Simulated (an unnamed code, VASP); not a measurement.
## Two plane-wave programs on CF4

The input INCAR:

```
SYSTEM = CF4
PREC = Accurate ; ENCUT = 520
EDIFF = 1E-6 ; ISMEAR = 0
SIGMA = 0.005 ; LREAL = .FALSE.
LASPH = .TRUE. ; NELM = 120
ALGO = Normal ; ISIF = 2
LWAVE = .FALSE. ; LCHARG = .FALSE.
GGA = RP ; NBANDS = 24
GGA_COMPAT = .FALSE. ; NELMDL = -8
```

KPOINTS

```
Automatic mesh
0
G
  1 1 1
  0 0 0
```

File POSCAR:

```
CF4
1.0
   12.5430149288      0.0000000000      0.0000000000
    0.0000000000     13.0430149288      0.0000000000
    0.0000000000      0.0000000000     13.5430149288
C F
1 4
Direct
    0.5029316100      0.5049292900      0.5007954100
    0.4150105600      0.4722389300      0.4547823500
    0.4813564000      0.5208549700      0.5962131100
    0.5794551700      0.4341370100      0.4925754800
    0.5358998400      0.5924861200      0.4596129300
```

Input for the unnamed code:

```yaml
crystal:
  lattice:
    - [12.5430149288, 0.0, 0.0]
    - [0.0, 13.0430149288, 0.0]
    - [0.0, 0.0, 13.5430149288]
  atoms:
    - { symbol: C, position: [0.50293161, 0.50492929, 0.50079541] }
    - { symbol: F, position: [0.41501056, 0.47223893, 0.45478235] }
    - { symbol: F, position: [0.4813564, 0.52085497, 0.59621311] }
    - { symbol: F, position: [0.57945517, 0.43413701, 0.49257548] }
    - { symbol: F, position: [0.53589984, 0.59248612, 0.45961293] }
hamiltonian:
  xc: rpbe
kpoints:
  mp_grid: { grid: [1, 1, 1] }
scf:
  occupations: { method: gaussian, width: 0.005 }
  max_iter: 140
  lower_state_search: "off"
output:
  forces: true
```

Alike in both runs: task single point; functional RPBE; k mesh 1 × 1 × 1; occupations gaussian, width 0.005 eV; no spin polarisation.

|  | VASP | unnamed code |
| --- | --- | --- |
| version | VASP 6.6.1 | unnamed code |
| potentials or method | VASP PAW PBE potentials, release 64 (C, F) | scalar-relativistic, plane waves, PAW |
| plane-wave cutoff (eV) | 520 | 420 |
| valence electrons in the cell | 32 | 32 |

```tsv
	VASP	unnamed code	unnamed code less VASP
rms of the force components (eV/Å)	0.422	0.196	-0.2265
```

VASP's potentials were made for PBE, not for RPBE. Atom by atom the forces differ by 0.226 eV/Å (rms over components).

Cost of the runs:

|  | unnamed code | VASP |
| --- | --- | --- |
| wall time | 2.7 s | not given |
| run on | 2 threads | 1 core |
| processor | AMD EPYC 7R13 (Zen 3) | Intel Xeon 8481C |
| GPUs | 1 NVIDIA H100 GPU | none |
| launch command | not recorded | `mpirun -np 1 vasp_gam > vasp.out` |

Each time is that of a single run on a shared host, so it is rough. A time includes anything else that the run computed. The unnamed code was a development build. These times show the scale of the cost.
